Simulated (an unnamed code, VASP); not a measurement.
## Two plane-wave programs on Si

```
Si
1.0
     4.84566    0.00000    0.00000
     0.00000    4.84566    0.00000
     0.00000    0.00000    4.84566
Si
8
Cartesian
  2.4228 2.4228 2.4228
  0.0000 0.0000 0.0000
  1.2114 0.0000 2.4228
  2.4228 1.2114 0.0000
  2.4228 3.6342 0.0000
  3.6342 0.0000 2.4228
  0.0000 2.4228 3.6342
  0.0000 2.4228 1.2114
```

Alike in both runs: functional r2SCAN; k mesh 4 × 4 × 4; occupations gaussian, width 0.1 eV; no spin polarisation.

The unnamed code relaxed the structure, and its values are those at the end. VASP's run is a single point on that final structure, the one shown.

```csv
,VASP,unnamed code
version,VASP 6.6.1,unnamed code
potentials or method,"VASP PAW PBE potentials, release 64 (Si)","scalar-relativistic, plane waves, PAW"
plane-wave cutoff (eV),520,500
valence electrons in the cell,32,32
```

```tsv
	VASP	unnamed code	unnamed code less VASP
gap on the k mesh at the Fermi level (eV)	none	none	-
pressure (GPa)	0.1	0.0	-0.04
```

VASP's potentials were made for PBE, not for r2SCAN. A gap of «none» marks a metal or a gap that the smearing closes.
